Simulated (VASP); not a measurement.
Input of a VASP 6.6.1 run:

File INCAR:

```
SYSTEM = CsPbCl3
  PREC = Accurate
  ENCUT = 500
  EDIFF = 1E-6
  ISMEAR = 0
  SIGMA = 0.1
  LREAL = .False.
  LASPH = .True.
  NELM = 120
  ALGO = Normal
  ISIF = 2
  LWAVE = .False.
  LCHARG = .False.
  GGA = PE
  NBANDS = 30
  GGA_COMPAT = .False.
```

The input KPOINTS:

```
regular mesh
0
Gamma
  4 4 4
  0 0 0
```

POSCAR

```
CsPbCl3
1.0
    5.6798447700      0.0000000000      0.0000000000
    0.0000000000      5.6798447700      0.0000000000
    0.0000000000      0.0000000000      5.6798447700
Cs Pb Cl
1 1 3
Direct
    0.0000000000      0.0000000000      0.0000000000
    0.5000000000      0.5000000000      0.5000000000
    0.0000000000      0.5000000000      0.5000000000
    0.5000000000      0.0000000000      0.5000000000
    0.5000000000      0.5000000000      0.0000000000
```

Potentials or basis: VASP PAW PBE potentials, release 64 (Cs_sv, Pb_d, Cl).

Command:

```bash
$ cat potpaw_PBE.64/Cs_sv/POTCAR potpaw_PBE.64/Pb_d/POTCAR potpaw_PBE.64/Cl/POTCAR > POTCAR
$ mpirun -np 1 vasp_std > vasp.out
```

Problem. Predict the pressure.

Solution. 0.7 GPa.

Problem. What does it give for the band gap on the k mesh?

Solution. 2.10 eV.

Caveat: spin-orbit coupling is left out, which moves the levels of the heavy elements. A k mesh can miss the band edges.

Time and hardware: the PBE single point behind this (5 atoms in its input) took 49 s on one MPI rank of Intel Xeon Platinum 8375C (Ice Lake). The host was shared, so the time is rough.
